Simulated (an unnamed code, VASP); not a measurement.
# Two plane-wave programs on WO

```
W O
1.0
     1.44657    2.50552    0.00000
    -1.44657    2.50552    0.00000
     0.00000    0.00000    2.82410
W O
1 1
Direct
  0.00000 0.00000 0.00000
  0.66667 0.66666 0.50000
```

Alike in both runs: task single point; functional r2SCAN; k mesh 13 × 13 × 12; no spin polarisation.

|  | VASP | unnamed code |
| --- | --- | --- |
| version | VASP 6.6.1 | unnamed code |
| potentials or method | VASP PAW PBE potentials, release 64 (W_sv, O_h) | PAW plane waves |
| plane-wave cutoff (eV) | 1480 | 500 |
| occupations | fermi-dirac, width 0.1 eV | fermi-dirac |
| valence electrons in the cell | 20 | 20 |

|  | VASP | unnamed code | unnamed code less VASP |
| --- | --- | --- | --- |
| pressure (GPa) | 28.5 | 25.1 | -3.38 |
| traceless stress, the component that is largest in VASP (GPa) | 22.73 | 22.18 | -0.549 |

VASP's potentials were made for PBE, not for r2SCAN. The unnamed code's warnings: structure snapped to symmetry.

Neither program's run includes spin-orbit coupling.
